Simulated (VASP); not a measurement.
## Cd: relaxation of cell and atoms with PBE

Crystal: Cd.

```
CELL_PARAMETERS angstrom
2.97887 0.00000 0.00000
-1.48944 2.57978 0.00000
0.00000 0.00000 5.61765
ATOMIC_POSITIONS crystal
Cd 0.33333 0.66667 0.25000
Cd 0.66667 0.33333 0.75000
```

```json
{
 "Program": "VASP 6.6.1",
 "Task": "relaxation of cell and atoms",
 "Functional": "PBE",
 "Potentials or basis": "VASP PAW PBE potentials, release 64 (Cd)",
 "Cutoff": "500 eV",
 "k mesh": "7 × 7 × 3",
 "Occupations": "fermi-dirac, width 0.05 eV",
 "Spin": "no spin polarisation",
 "Dipole correction": "no",
 "Further INCAR settings": "ALGO = Normal; EDIFF = 1e-07; IBRION = 2; EDIFFG = -0.03; NSW = 80; ISIF = 3"
}
```

```
Relaxed volume                        : 22.95 Å³/atom
Relaxed cell                          : a = 3.019 Å, b = 3.019 Å, c = 5.814 Å, α = 90.00°, β = 90.00°, γ = 120.00°
Space group after relaxing (to 0.1 Å) : P6_3/mmc (No. 194)
Energy gained by relaxing             : 13.4 meV/atom
Ionic steps                           : 5
Pressure after relaxing               : 0.0 GPa
Band gap on the k mesh                : zero (bands 12 and 13 overlap by 4.17 eV)
```

Step by step:
| step | energy change (eV) | largest force (eV/Å) | pressure (GPa) | volume (Å³) |
| --- | --- | --- | --- | --- |
| 1 | 0.0000 | 0.0000 | 3.15 | 43.17 |
| 2 | -0.0243 | 0.0000 | -0.18 | 45.88 |
| 3 | -0.0244 | 0.0000 | -0.07 | 45.77 |
| 4 | -0.0264 | 0.0000 | -0.06 | 45.85 |
| 5 | -0.0268 | 0.0000 | -0.05 | 45.90 |

Final structure:
```
CELL_PARAMETERS angstrom
3.01949 0.00000 0.00000
-1.50975 2.61496 0.00000
0.00000 0.00000 5.81379
ATOMIC_POSITIONS crystal
Cd 0.33333 0.66667 0.25000
Cd 0.66667 0.33333 0.75000
```

Levels at points of the mesh, in eV from the Fermi level:
```csv
k point,band 8,band 9,band 10,band 11,band 12,band 13,band 14,band 15,band 16
"(0.00, 0.00, 0.00)",-8.57,-8.37,-8.37,-8.37,-3.20,-2.76,9.75,13.86,14.45
```

Wall time 51 s on 1 thread of Intel Xeon 8481C (shared host), peak memory 0.16 GiB.

Caveat: the k points lie up to 0.36 Å⁻¹ apart in the final cell, too coarse for converged energies and pressures of a metal. PBE usually gives volumes a little too large and moduli too small.
